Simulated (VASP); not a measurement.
# Yb (Im-3m) in VASP: a series of runs

Yb is run at these levels: r2SCAN; tasks: single point, relaxation of cell and atoms.

All numbers are computed with VASP 6.6.1; they aren't measurements. Logs are shortened: lines on timing, memory, paths and dates and some standing lists are left out, and cuts for length are marked.

### Step 1. The cell of the first run

Symmetry: Im-3m, No. 229, cubic system. The conventional cell has a = 4.077 Å, b = 4.077 Å, c = 4.077 Å, α = 90.00°, β = 90.00°, γ = 90.00°. Yb (site symmetry m-3m) has 14 Yb at 3.53 to 4.08 Å within 4.6 Å.

This isn't the form of Yb at room conditions, which is fcc.

### Step 2. Single point, r2SCAN

The input, POSCAR:

```
Yb
1.0
   -2.0386685962      2.0386685962      2.0386685962
    2.0386685962     -2.0386685962      2.0386685962
    2.0386685962      2.0386685962     -2.0386685962
Yb
1
Direct
    0.0000000000      0.0000000000      0.0000000000
```

The input, INCAR.step1:

```
PREC = Accurate ; ENCUT = 520
ISMEAR = -1 ; SIGMA = 0.1
LREAL = F ; LASPH = T
NELM = 100 ; NBANDS = 18
GGA = PE ; ALGO = Normal
EDIFF = 1E-4 ; LWAVE = T
LCHARG = F
```

The input, INCAR.step2:

```
PREC = Accurate ; ENCUT = 520
EDIFF = 1E-6 ; ISMEAR = -1
SIGMA = 0.1 ; LREAL = F
LASPH = T ; NELM = 100
ALGO = Normal ; ISIF = 2
LWAVE = F ; LCHARG = T
METAGGA = R2SCAN ; LMIXTAU = T
LELF = T ; LVHAR = T
NBANDS = 18 ; ISTART = 1
```

The input, KPOINTS:

```
Automatic mesh
0
Gamma
  18 18 18
```

Potentials or basis: VASP PAW PBE potentials, release 64 (Yb).

Run with:

```sh
$ cat potpaw_PBE.64/Yb/POTCAR > POTCAR
$ cp INCAR.step1 INCAR
$ mpirun -np 1 vasp_std > vasp.out
$ cp INCAR.step2 INCAR
$ mpirun -np 1 vasp_std > vasp.out
```

OUTCAR:

```text
PREC = Accurate
   ENCUT = 520
   EDIFF = 1E-6
   ISMEAR = -1
   LREAL = F
   LASPH = T
   NELM = 100
   ISIF = 2
   METAGGA = R2SCAN
   ISTART = 1

 ion  position               nearest neighbor table
   1  0.000  0.000  0.000-

  LATTYP: Found a body centered cubic cell.
 ALAT       =     4.0773371924

  Lattice vectors:

 A1 = (  -2.0386685962,   2.0386685962,   2.0386685962)
 A2 = (   2.0386685962,  -2.0386685962,   2.0386685962)
 A3 = (   2.0386685962,   2.0386685962,  -2.0386685962)

Analysis of symmetry for initial positions (statically):
=====================================================================
 Subroutine PRICEL returns:
 Original cell was already a primitive cell.

 Routine SETGRP: Setting up the symmetry group for a
 body centered cubic supercell.

 Subroutine GETGRP returns: Found 48 space group operations
 (whereof 48 operations were pure point group operations)
 out of a pool of 48 trial point group operations.

The static configuration has the point symmetry O_h .

Analysis of symmetry for dynamics (positions and initial velocities):
=====================================================================
 Subroutine PRICEL returns:
 Original cell was already a primitive cell.

 Routine SETGRP: Setting up the symmetry group for a
 body centered cubic supercell.

 Subroutine GETGRP returns: Found 48 space group operations
 (whereof 48 operations were pure point group operations)
 out of a pool of 48 trial point group operations.

The dynamic configuration has the point symmetry O_h .

 Subroutine INISYM returns: Found 48 space group operations
 (whereof 48 operations are pure point group operations),
 and found     1 'primitive' translations

----------------------------------------------------------------------------------------

                                     Primitive cell

  volume of cell :      33.8922

  direct lattice vectors                    reciprocal lattice vectors
    -2.038668596  2.038668596  2.038668596     0.000000000  0.245258107  0.245258107
     2.038668596 -2.038668596  2.038668596     0.245258107  0.000000000  0.245258107
     2.038668596  2.038668596 -2.038668596     0.245258107  0.245258107  0.000000000

  length of vectors
     3.531077588  3.531077588  3.531077588     0.346847341  0.346847341  0.346847341

  position of ions in fractional coordinates (direct lattice)
     0.000000000  0.000000000  0.000000000

  ion indices of the primitive-cell ions
   primitive index   ion index
                 1           1

----------------------------------------------------------------------------------------

 KPOINTS: Automatic mesh

Automatic generation of k-mesh.
 Grid dimensions read from file:
 generate k-points for:   18   18   18

 Generating k-lattice:

  Cartesian coordinates                     Fractional coordinates (reciprocal lattice)
     0.000000000  0.013625450  0.013625450     0.055555556  0.000000000  0.000000000
     0.013625450  0.000000000  0.013625450     0.000000000  0.055555556  0.000000000
     0.013625450  0.013625450  0.000000000     0.000000000  0.000000000  0.055555556

  Length of vectors
     0.019269297  0.019269297  0.019269297

  Shift w.r.t. Gamma in fractional coordinates (k-lattice)
     0.000000000  0.000000000  0.000000000

 Subroutine IBZKPT returns following result:
 ===========================================

 Found    195 irreducible k-points:

 Following reciprocal coordinates:
            Coordinates               Weight
  0.000000  0.000000  0.000000      1.000000
  0.055556  0.000000  0.000000     12.000000
  0.111111  0.000000  0.000000     12.000000
  0.166667  0.000000  0.000000     12.000000
  0.222222  0.000000  0.000000     12.000000
  0.277778  0.000000  0.000000     12.000000
[... 16 lines left out ...]
  0.333333  0.111111  0.000000     48.000000
  0.388889  0.111111  0.000000     48.000000
 [... further k-points ...]
   k-points           NKPTS =    195   k-points in BZ     NKDIM =    195   number of bands    NBANDS=     18
   number of dos      NEDOS =    301   number of ions     NIONS =      1
   total plane-waves  NPLWV =  21952
   dimension x,y,z NGX =    28 NGY =   28 NGZ =   28
   dimension x,y,z NGXF=    56 NGYF=   56 NGZF=   56
   ions per type =               1
   NGX,Y,Z   is equivalent  to a cutoff of  13.18, 13.18, 13.18 a.u.
   NGXF,Y,Z  is equivalent  to a cutoff of  26.37, 26.37, 26.37 a.u.
 SYSTEM =  unknown system
   PREC   = accura    normal or accurate (medium, high low for compatibility)
   ISTART =      1    job   : 0-new  1-cont  2-samecut
   ICHARG =      0    charge: 1-file 2-atom 10-const
   ISPIN  =      1    spin polarized calculation?
   LNONCOLLINEAR =      F non collinear calculations
   LSORBIT =      F    spin-orbit coupling
   LASPH  =      T    aspherical Exc in radial PAW
   ENCUT  =  520.0 eV  38.22 Ry    6.18 a.u.   6.57  6.57  6.57*2*pi/ulx,y,z
   NELM   =    100;   NELMIN=  2; NELMDL=  0     # of ELM steps
   EDIFF  = 0.1E-05   stopping-criterion for ELM
   LREAL  =      F    real-space projection
[... 7 lines left out ...]
   TEBEG  =    0.0;   TEEND  =   0.0 temperature during run
   PSTRESS=    0.0 pullay stress
   NELECT =      24.0000    total number of electrons
   NUPDOWN=      -1.0000    fix difference up-down
   EMIN   =  10.00;   EMAX   =-10.00  energy-range for DOS
   EFERMI =   0.00;   METHOD = LEGACY
   ISMEAR =    -1;   SIGMA  =   0.10  broadening in eV -4-tet -1-fermi 0-gaus
   EFERMI_NEDOS =   21; number of points for ismear=-14 and -15
   IALGO  =     38    algorithm
   IMIX   =      4    mixing-type and parameters
     AMIX     =   0.40;   BMIX     =  1.00
     AMIX_MAG =   1.60;   BMIX_MAG =  1.00
  volume/ion in A,a.u.               =      33.89       228.72
  Fermi-wavevector in a.u.,A,eV,Ry     =   1.459190  2.757470 28.970021  2.129236
  Thomas-Fermi vector in A             =   2.575787
   LORBIT       =      0    0 simple, 1 ext, 2 COOP (PROOUT), +10 PAW based schemes
   METAGGA = R2SCAN    functional components
   LHFCALC =     F    Hartree Fock is set to
   AEXX    =    0.0000 exact exchange contribution
   IVDW    =     0    specifies the selected vdW correction
   LEPSILON=     F    determine dielectric tensor
   LRPA    =     F    only Hartree local field effects (RPA)
 non-spin polarized calculation
  energy-cutoff  :      520.00
  volume of cell :       33.89
 maximum number of plane-waves:       943
   NGX = 13   NGY = 13   NGZ = 13

 number of electron      24.0000008 magnetization

 Free energy of the ion-electron system (eV)
  ---------------------------------------------------
  ext. energy  EPLUGINS =         0.00000000
  ---------------------------------------------------
  free energy    TOTEN  =       -35.59136247 eV

  energy without entropy =      -35.50831612  energy(sigma->0) =      -35.54983929

 E-fermi :   1.7195     XC(G=0): -10.4130

 val. band max:        1.7137982127   @ k =   0.2778   0.2222   0.1667
 cond. band min:       1.7517442513   @ k =  -0.4444   0.5000   0.2222
 fundamental gap:      0.0379460386
 Fermi energy:         1.7195244564

 k-point     1 :       0.0000    0.0000    0.0000
  band No.  band energies     occupation
      1     -51.6749      2.00000
      2     -23.1799      2.00000
      3     -23.1799      2.00000
      4     -23.1798      2.00000
      5      -3.7605      2.00000
      6       1.1519      1.99317
[... 10 lines left out ...]
     17       6.9748      0.00000
     18      13.2924      0.00000

 k-point     2 :       0.0556    0.0000    0.0000
  band No.  band energies     occupation
      1     -51.6741      2.00000
      2     -23.1930      2.00000
      3     -23.1839      2.00000
      4     -23.1800      2.00000
      5      -3.6768      2.00000
      6       1.1522      1.99315
[... 10 lines left out ...]
     17       6.9719      0.00000
     18      13.3857      0.00000

 k-point     3 :       0.1111    0.0000    0.0000
  band No.  band energies     occupation
      1     -51.6720      2.00000
      2     -23.2304      2.00000
      3     -23.1955      2.00000
      4     -23.1802      2.00000
      5      -3.4302      2.00000
      6       1.1532      1.99308
[... 10 lines left out ...]
     17       6.9710      0.00000
     18      13.6165      0.00000

 k-point     4 :       0.1667    0.0000    0.0000
  band No.  band energies     occupation
      1     -51.6686      2.00000
      2     -23.2870      2.00000
      3     -23.2133      2.00000
      4     -23.1805      2.00000
      5      -3.0341      2.00000
      6       1.1551      1.99295
[... 10 lines left out ...]
     17       6.9903      0.00000
     18      13.7923      0.00000

 k-point     5 :       0.2222    0.0000    0.0000
  band No.  band energies     occupation
      1     -51.6646      2.00000
      2     -23.3554      2.00000
      3     -23.2349      2.00000
      4     -23.1809      2.00000
      5      -2.5117      2.00000
      6       1.1578      1.99275
[... 10 lines left out ...]
     17       7.0497      0.00000
     18      13.5516      0.00000

 k-point     6 :       0.2778    0.0000    0.0000
  band No.  band energies     occupation
      1     -51.6602      2.00000
      2     -23.4270      2.00000
      3     -23.2578      2.00000
      4     -23.1813      2.00000
      5      -1.8987      2.00000
      6       1.1552      1.99294
[... 307 lines left out ...]
 k-point    21 :       0.2222    0.1111   -0.0000
  band No.  band energies     occupation
      1     -51.6589      2.00000
      2     -23.4366      2.00000
      3     -23.2613      2.00000
      4     -23.1975      2.00000
      5      -1.6848      2.00000
      6       1.1506      1.99326
[... 10 lines left out ...]
     17       7.4982      0.00000
     18      12.4982      0.00000

 k-point    22 :       0.2778    0.1111    0.0000
  band No.  band energies     occupation
      1     -51.6551      2.00000
      2     -23.4925      2.00000
      3     -23.2870      2.00000
      4     -23.1986      2.00000
      5      -1.0359      2.00000
      6       1.1480      1.99343
[... 10 lines left out ...]
     17       7.9864      0.00000
     18      11.6372      0.00000

 k-point    23 :       0.3333    0.1111    0.0000
  band No.  band energies     occupation
      1     -51.6520      2.00000
      2     -23.5372      2.00000
      3     -23.3083      2.00000
      4     -23.1994      2.00000
      5      -0.4196      2.00000
      6       1.1440      1.99369
[... 10 lines left out ...]
     17       8.7703      0.00000
     18      10.9765      0.00000

 k-point    24 :       0.3889    0.1111    0.0000
  band No.  band energies     occupation
      1     -51.6499      2.00000
      2     -23.5660      2.00000
      3     -23.3222      2.00000
      4     -23.1998      2.00000
      5       0.0499      2.00000
      6       1.1403      1.99392
[... 10 lines left out ...]
     17       9.4937      0.00000
     18      10.4903      0.00000

 [... further k-points ...]

------------------------ aborting loop because EDIFF is reached ----------------------------------------

  FORCE on cell =-STRESS in cart. coord.  units (eV):
  Direction    XX          YY          ZZ          XY          YZ          ZX
  --------------------------------------------------------------------------------------
  -------------------------------------------------------------------------------------
  Total        0.0530551      0.0530551      0.0530551     -0.0000000     -0.0000000     -0.0000000
  in kB        2.5080576      2.5080576      2.5080576     -0.0000000     -0.0000000     -0.0000000
  external PRESSURE =       2.5080576 kB  Pullay stress =       0.0000000 kB

 VOLUME and BASIS-vectors are now :
 -----------------------------------------------------------------------------
  energy-cutoff  :      520.00
  volume of cell :       33.89
      direct lattice vectors                 reciprocal lattice vectors
    -2.038668596  2.038668596  2.038668596     0.000000000  0.245258107  0.245258107
     2.038668596 -2.038668596  2.038668596     0.245258107  0.000000000  0.245258107
     2.038668596  2.038668596 -2.038668596     0.245258107  0.245258107  0.000000000

 POSITION                                       TOTAL-FORCE (eV/Angst)
 -----------------------------------------------------------------------------------
      0.00000      0.00000      0.00000         0.000000      0.000000      0.000000
 -----------------------------------------------------------------------------------
    total drift:                               -0.000000     -0.000000     -0.000000

  FREE ENERGIE OF THE ION-ELECTRON SYSTEM (eV)
  ---------------------------------------------------
  free  energy   TOTEN  =       -35.5913624705 eV

  energy  without entropy=      -35.5083161175  energy(sigma->0) =      -35.54983929
```

Run time: 6.5 min. Hardware: 1 thread of Intel Xeon 6975P-C (Granite Rapids), shared host; peak memory 0.27 GiB.

What came out:

```yaml
Free_energy: -35.5914 eV
Pressure: 0.3 GPa
Band_gap_on_the_k_mesh: zero (bands 12 and 13 overlap by 0.76 eV)
```

Levels at points of the mesh, in eV from the Fermi level:
| k point | band 8 | band 9 | band 10 | band 11 | band 12 | band 13 | band 14 | band 15 | band 16 | band 17 |
| --- | --- | --- | --- | --- | --- | --- | --- | --- | --- | --- |
| (0.00, 0.00, 0.00) | -0.57 | -0.46 | -0.46 | -0.46 | -0.45 | 3.30 | 3.30 | 3.30 | 5.26 | 5.26 |
| (0.50, 0.00, 0.00) | -0.57 | -0.48 | -0.46 | -0.46 | -0.45 | 0.61 | 1.47 | 5.09 | 6.09 | 8.06 |
| (0.50, 0.50, 0.50) | -0.56 | -0.56 | -0.56 | -0.41 | -0.41 | -0.41 | 5.84 | 5.84 | 5.84 | 7.40 |

Caveat: the PAW data sets were made with another functional, which shifts forces and pressure a little; spin-orbit coupling is left out, which moves the levels of the heavy elements.

### Step 3. Relaxation of cell and atoms, r2SCAN

This run uses another cell than the first one, of 41.28 Å³/atom.

The input, POSCAR:

```
Yb
1.0
   -2.1771999128      2.1771999128      2.1771999128
    2.1771999128     -2.1771999128      2.1771999128
    2.1771999128      2.1771999128     -2.1771999128
Yb
1
Direct
    0.0000000000      0.0000000000      0.0000000000
```

The input, INCAR.step1:

```
SYSTEM = Yb
ALGO     = Normal         ! electronic algorithm
EDIFF    = 1E-4           ! SCF threshold, eV
ENCUT    = 600            ! plane-wave cutoff, eV
GGA      = PE             ! functional
ISMEAR   = -1             ! smearing method
LASPH    = .TRUE.         ! aspherical terms in the spheres
LCHARG   = .FALSE.        ! write CHGCAR
LREAL    = .FALSE.        ! projectors in reciprocal space
LWAVE    = .TRUE.         ! write WAVECAR
NELM     = 60             ! most SCF steps
PREC     = Accurate       ! precision mode
SIGMA    = 0.1            ! smearing width, eV
```

The input, INCAR.step2:

```
SYSTEM = Yb
ALGO     = Normal         ! electronic algorithm
EDIFF    = 1E-6           ! SCF threshold, eV
EDIFFG   = -0.01          ! ionic threshold
ENCUT    = 600            ! plane-wave cutoff, eV
IBRION   = 2              ! ionic algorithm
ISIF     = 3              ! what is computed and relaxed
ISMEAR   = -1             ! smearing method
ISTART   = 1            
LASPH    = .TRUE.         ! aspherical terms in the spheres
LCHARG   = .FALSE.        ! write CHGCAR
LMIXTAU  = .TRUE.       
LREAL    = .FALSE.        ! projectors in reciprocal space
LWAVE    = .FALSE.        ! write WAVECAR
METAGGA  = R2SCAN         ! meta-GGA
NELM     = 60             ! most SCF steps
NSW      = 80             ! ionic steps
PREC     = Accurate       ! precision mode
SIGMA    = 0.1            ! smearing width, eV
```

The input, KPOINTS:

```
k-points
0
G
  10 10 10
  0 0 0
```

Potentials or basis: VASP PAW PBE potentials, release 64 (Yb).

Run with:

```sh
$ cat potpaw_PBE.64/Yb/POTCAR > POTCAR
$ cp INCAR.step1 INCAR
$ mpirun -np 1 vasp_std > vasp.out
$ cp INCAR.step2 INCAR
$ mpirun -np 1 vasp_std > vasp.out
```

Wall time 20 min (1 thread of Intel Xeon 6975P-C (Granite Rapids), shared host); peak memory 0.22 GiB.

It converged, with:

```yaml
Free_energy: -35.5972 eV
Relaxed_volume: 33.51 Å³/atom
Relaxed_cell: a = 3.518 Å, b = 3.518 Å, c = 3.518 Å, α = 109.47°, β = 109.47°, γ = 109.47°
Space_group_after_relaxing_to_0.1_Å: Im-3m (No. 229)
Energy_gained_by_relaxing: 88.4 meV/atom
Ionic_steps: 8
Pressure_after_relaxing: 0.0 GPa
Band_gap_on_the_k_mesh: zero (bands 12 and 13 overlap by 0.63 eV)
```

The path:
```tsv
step	energy change (eV)	largest force (eV/Å)	pressure (GPa)	volume (Å³)
1	0.0000	0.0000	-2.91	41.28
2	-0.0675	0.0000	-1.90	36.97
3	-0.0878	0.0000	-0.30	34.06
4	-0.0884	0.0000	-1.49	33.58
5	-0.0866	0.0000	0.71	32.62
6	-0.0876	0.0000	0.44	32.93
7	-0.0883	0.0000	0.18	33.30
8	-0.0884	0.0000	0.02	33.51
```

Final structure:
```cif
data_structure
_symmetry_space_group_name_H-M 'P 1'
_symmetry_Int_Tables_number 1
_cell_length_a 3.5179
_cell_length_b 3.5179
_cell_length_c 3.5179
_cell_angle_alpha 109.471
_cell_angle_beta 109.471
_cell_angle_gamma 109.471
_cell_volume 33.51
loop_
_atom_site_label
_atom_site_type_symbol
_atom_site_fract_x
_atom_site_fract_y
_atom_site_fract_z
_atom_site_occupancy
Yb1 Yb 0.00000 0.00000 0.00000 1
```

Levels at points of the mesh, in eV from the Fermi level:
```csv
k point,band 8,band 9,band 10,band 11,band 12,band 13,band 14,band 15,band 16
"(0.00, 0.00, 0.00)",-0.57,-0.47,-0.47,-0.47,-0.45,3.31,3.31,3.31,5.28
"(0.50, 0.00, 0.00)",-0.58,-0.48,-0.46,-0.46,-0.45,0.64,1.46,5.12,6.13
"(0.50, 0.50, 0.50)",-0.56,-0.56,-0.56,-0.41,-0.41,-0.41,5.91,5.91,5.91
```

Caveat: the volume moved by over 15 % at a fixed basis, so the end points are rough; the PAW data sets were made with another functional, which shifts forces and pressure a little; spin-orbit coupling is left out, which moves the levels of the heavy elements.

The gap in the log of VASP goes by the Fermi energy; the results here count the filled bands.